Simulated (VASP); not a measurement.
# Si6C (Pm-3m) in VASP: relaxation of cell and atoms with PBE

Aim: the relaxation of cell and atoms of Si6C with PBE.

Everything below comes from runs of VASP 6.6.1. Logs are shortened: lines on timing, memory, paths and dates and some standing lists are left out, and cuts for length are marked.

### 1 The cell of the first run

The structure is cubic, space group Pm-3m (No. 221). The conventional cell has a = 4.667 Å, b = 4.667 Å, c = 4.667 Å, α = 90.00°, β = 90.00°, γ = 90.00°. Within 3.1 Å of Si (site symmetry 4/mmm) lie 4 Si at 2.33 Å and 2 C at 2.33 Å. Within 3.1 Å of Si (site symmetry 4/mmm) lie 4 Si at 2.33 Å. Within 3.1 Å of C (site symmetry m-3m) lie 6 Si at 2.33 Å.

The cell was generated, and may not be a known phase.

### 2 Relaxation of cell and atoms, PBE

Input file INCAR:

```
PREC     = Accurate       # precision mode
ENCUT    = 600            # plane-wave cutoff, eV
EDIFF    = 1E-7           # SCF threshold, eV
ISMEAR   = 0              # smearing method
SIGMA    = 0.2            # smearing width, eV
LREAL    = False          # projectors in reciprocal space
LASPH    = True           # aspherical terms in the spheres
NELM     = 120            # most SCF steps
ALGO     = Normal         # electronic algorithm
ISIF     = 3              # what is computed and relaxed
LWAVE    = False          # write WAVECAR
LCHARG   = False          # write CHGCAR
GGA      = PE             # functional
IBRION   = 2              # ionic algorithm
NSW      = 36             # ionic steps
EDIFFG   = -0.08          # ionic threshold
GGA_COMPAT= False        
NELMIN   = 4
```

Input file KPOINTS:

```
regular mesh
0
Gamma
  4 4 4
```

Input file POSCAR:

```
Si6C
1.0
    4.6671494100      0.0000000000      0.0000000000
    0.0000000000      4.6671494100      0.0000000000
    0.0000000000      0.0000000000      4.6671494100
Si C
6 1
Direct
    0.0000000000      0.5000000000      0.5000000000
    0.5000000000      0.0000000000      0.5000000000
    0.5000000000      0.5000000000      0.0000000000
    0.5000000000      0.0000000000      0.0000000000
    0.0000000000      0.5000000000      0.0000000000
    0.0000000000      0.0000000000      0.5000000000
    0.5000000000      0.5000000000      0.5000000000
```

Potentials or basis: VASP PAW PBE potentials, release 64 (Si, C).

Command:

```sh
$ cat potpaw_PBE.64/Si/POTCAR potpaw_PBE.64/C/POTCAR > POTCAR
$ mpirun -np 1 vasp_std > vasp.out
```

OUTCAR:

```text
PREC = Accurate
   ENCUT = 600
   EDIFF = 1E-7
   ISMEAR = 0
   LREAL = False
   LASPH = True
   NELM = 120
   ISIF = 3
   GGA = PE
   IBRION = 2
   NSW = 36
   EDIFFG = -0.08
   NELMIN = 4

 ion  position               nearest neighbor table
   1  0.000  0.500  0.500-   5 2.33   6 2.33   7 2.33   5 2.33   6 2.33   7 2.33
   2  0.500  0.000  0.500-   4 2.33   6 2.33   7 2.33   4 2.33   7 2.33   6 2.33
   3  0.500  0.500  0.000-   4 2.33   5 2.33   7 2.33   7 2.33   4 2.33   5 2.33
   4  0.500  0.000  0.000-   2 2.33   3 2.33   2 2.33   3 2.33
   5  0.000  0.500  0.000-   1 2.33   3 2.33   1 2.33   3 2.33
   6  0.000  0.000  0.500-   1 2.33   2 2.33   1 2.33   2 2.33
   7  0.500  0.500  0.500-   1 2.33   2 2.33   3 2.33   3 2.33   2 2.33   1 2.33

  LATTYP: Found a simple cubic cell.
 ALAT       =     4.6671494100

  Lattice vectors:

 A1 = (   4.6671494100,   0.0000000000,   0.0000000000)
 A2 = (   0.0000000000,   4.6671494100,   0.0000000000)
 A3 = (   0.0000000000,   0.0000000000,   4.6671494100)

Analysis of symmetry for initial positions (statically):
=====================================================================
 Subroutine PRICEL returns:
 Original cell was already a primitive cell.

 Routine SETGRP: Setting up the symmetry group for a
 simple cubic supercell.

 Subroutine GETGRP returns: Found 48 space group operations
 (whereof 48 operations were pure point group operations)
 out of a pool of 48 trial point group operations.

The static configuration has the point symmetry O_h .

Analysis of symmetry for dynamics (positions and initial velocities):
=====================================================================
 Subroutine PRICEL returns:
 Original cell was already a primitive cell.

 Routine SETGRP: Setting up the symmetry group for a
 simple cubic supercell.

 Subroutine GETGRP returns: Found 48 space group operations
 (whereof 48 operations were pure point group operations)
 out of a pool of 48 trial point group operations.

The dynamic configuration has the point symmetry O_h .

 Subroutine INISYM returns: Found 48 space group operations
 (whereof 48 operations are pure point group operations),
 and found     1 'primitive' translations

----------------------------------------------------------------------------------------

                                     Primitive cell

[... 73 lines left out ...]
   NGX,Y,Z   is equivalent  to a cutoff of  14.25, 14.25, 14.25 a.u.
   NGXF,Y,Z  is equivalent  to a cutoff of  28.50, 28.50, 28.50 a.u.
 SYSTEM =  unknown system
   PREC   = accura    normal or accurate (medium, high low for compatibility)
   ISTART =      0    job   : 0-new  1-cont  2-samecut
   ICHARG =      2    charge: 1-file 2-atom 10-const
   ISPIN  =      1    spin polarized calculation?
   LNONCOLLINEAR =      F non collinear calculations
   LSORBIT =      F    spin-orbit coupling
   LASPH  =      T    aspherical Exc in radial PAW
   ENCUT  =  600.0 eV  44.10 Ry    6.64 a.u.   9.32  9.32  9.32*2*pi/ulx,y,z
   NELM   =    120;   NELMIN=  4; NELMDL= -5     # of ELM steps
   EDIFF  = 0.1E-06   stopping-criterion for ELM
   LREAL  =      F    real-space projection
   EDIFFG = -.8E-01   stopping-criterion for IOM
   NSW    =     36    number of steps for IOM
   IBRION =      2    ionic relax: 0-MD 1-quasi-New 2-CG
   NFREE  =      1    steps in history (QN), initial steepest desc. (CG)
   ISIF   =      3    stress and relaxation
   ISYM   =      2    0-nonsym 1-usesym 2-fastsym
   POTIM  = 0.5000    time-step for ionic-motion
   TEBEG  =    0.0;   TEEND  =   0.0 temperature during run
   PSTRESS=    0.0 pullay stress
   NELECT =      28.0000    total number of electrons
   NUPDOWN=      -1.0000    fix difference up-down
   EMIN   =  10.00;   EMAX   =-10.00  energy-range for DOS
   EFERMI =   0.00;   METHOD = LEGACY
   ISMEAR =     0;   SIGMA  =   0.20  broadening in eV -4-tet -1-fermi 0-gaus
   EFERMI_NEDOS =   21; number of points for ismear=-14 and -15
   IALGO  =     38    algorithm
   IMIX   =      4    mixing-type and parameters
     AMIX     =   0.40;   BMIX     =  1.00
     AMIX_MAG =   1.60;   BMIX_MAG =  1.00
  volume/ion in A,a.u.               =      14.52        98.01
  Fermi-wavevector in a.u.,A,eV,Ry     =   1.065146  2.012834 15.436299  1.134536
  Thomas-Fermi vector in A             =   2.200688
   LORBIT       =      0    0 simple, 1 ext, 2 COOP (PROOUT), +10 PAW based schemes
   GGA     = PE    functional components
   LHFCALC =     F    Hartree Fock is set to
   AEXX    =    0.0000 exact exchange contribution
   IVDW    =     0    specifies the selected vdW correction
   LEPSILON=     F    determine dielectric tensor
   LRPA    =     F    only Hartree local field effects (RPA)
 conjugate gradient relaxation of ions
 non-spin polarized calculation
 Gauss-broadening in eV      SIGMA  =   0.20
  energy-cutoff  :      600.00
  volume of cell :      101.66
 maximum number of plane-waves:      3448
 NGX is ok and might be reduce to    40

--------------------------------------- Ionic step        1  -------------------------------------------

 number of electron      28.0000001 magnetization

 Free energy of the ion-electron system (eV)
  ---------------------------------------------------
  ext. energy  EPLUGINS =         0.00000000
  ---------------------------------------------------
  free energy    TOTEN  =       -35.69016921 eV

  energy without entropy =      -35.57502123  energy(sigma->0) =      -35.63259522

------------------------ aborting loop because EDIFF is reached ----------------------------------------

  FORCE on cell =-STRESS in cart. coord.  units (eV):
  Direction    XX          YY          ZZ          XY          YZ          ZX
  --------------------------------------------------------------------------------------
  -------------------------------------------------------------------------------------
  Total        2.2135359      2.2135359      2.2135359      0.0000000      0.0000000     -0.0000000
  in kB       34.8852662     34.8852662     34.8852662      0.0000000      0.0000000     -0.0000000
  external PRESSURE =      34.8852662 kB  Pullay stress =       0.0000000 kB
[... 69 lines left out ...]
--------------------------------------- Ionic step        3  -------------------------------------------

 number of electron      28.0000003 magnetization

 Free energy of the ion-electron system (eV)
  ---------------------------------------------------
  ext. energy  EPLUGINS =         0.00000000
  ---------------------------------------------------
  free energy    TOTEN  =       -35.72209649 eV

  energy without entropy =      -35.60534192  energy(sigma->0) =      -35.66371921

 E-fermi :   8.0584     XC(G=0): -10.6748

 val. band max:        8.0353817839   @ k =   0.5000   0.2500   0.0000
 cond. band min:       8.0934694619   @ k =   0.5000   0.5000   0.2500
 fundamental gap:      0.0580876780
 Fermi energy:         8.0583974719

 k-point     1 :       0.0000    0.0000    0.0000
  band No.  band energies     occupation
      1      -5.8337      2.00000
      2      -0.6547      2.00000
      3      -0.6547      2.00000
      4      -0.2830      2.00000
      5       1.4419      2.00000
      6       1.4419      2.00000
[... 233 lines left out ...]
  FREE ENERGIE OF THE ION-ELECTRON SYSTEM (eV)
  ---------------------------------------------------
  free  energy   TOTEN  =       -35.7220964904 eV

  energy  without entropy=      -35.6053419223  energy(sigma->0) =      -35.66371921

 reached required accuracy - stopping structural energy minimisation
```

It took 64 s on 1 thread of Intel Xeon (Emerald Rapids), shared host; peak memory 0.24 GiB.

What came out:

| Quantity | Value |
| --- | --- |
| Free energy | -35.7221 eV |
| Relaxed volume | 14.95 Å³/atom |
| Relaxed cell | a = 4.713 Å, b = 4.713 Å, c = 4.713 Å, α = 90.00°, β = 90.00°, γ = 90.00° |
| Space group after relaxing (to 0.1 Å) | Pm-3m (No. 221) |
| Energy gained by relaxing | 4.6 meV/atom |
| Ionic steps | 3 |
| Pressure after relaxing | 0.0 GPa |
| Band gap on the k mesh | zero (bands 14 and 15 overlap by 2.78 eV) |

Step by step:
| step | energy change (eV) | largest force (eV/Å) | pressure (GPa) | volume (Å³) |
| --- | --- | --- | --- | --- |
| 1 | 0.0000 | 0.0000 | 3.49 | 101.66 |
| 2 | -0.0227 | 0.0000 | -1.71 | 106.39 |
| 3 | -0.0319 | 0.0000 | 0.00 | 104.68 |

Final structure:
```
Si C
1.0
     4.71292    0.00000    0.00000
     0.00000    4.71292    0.00000
     0.00000    0.00000    4.71292
Si C
6 1
Cartesian
  0.0000 2.3565 2.3565
  2.3565 0.0000 2.3565
  2.3565 2.3565 0.0000
  2.3565 0.0000 0.0000
  0.0000 2.3565 0.0000
  0.0000 0.0000 2.3565
  2.3565 2.3565 2.3565
```

Levels at points of the mesh, in eV from the Fermi level:
| k point | band 10 | band 11 | band 12 | band 13 | band 14 | band 15 | band 16 | band 17 | band 18 |
| --- | --- | --- | --- | --- | --- | --- | --- | --- | --- |
| (0.00, 0.00, 0.00) | -3.06 | -1.98 | -1.98 | -1.57 | -1.57 | -1.57 | 0.14 | 2.37 | 2.37 |
| (0.50, 0.00, 0.00) | -4.35 | -2.01 | -1.69 | -1.69 | -0.55 | 0.98 | 0.98 | 1.65 | 1.88 |
| (0.50, 0.50, 0.00) | -4.16 | -1.87 | -1.22 | -0.11 | -0.11 | 0.48 | 0.62 | 1.89 | 2.58 |
| (0.50, 0.50, 0.50) | 0.17 | 0.17 | 1.22 | 1.22 | 1.22 | 1.22 | 1.22 | 1.22 | 1.91 |

The gap in the log of VASP goes by the Fermi energy; the results here count the filled bands.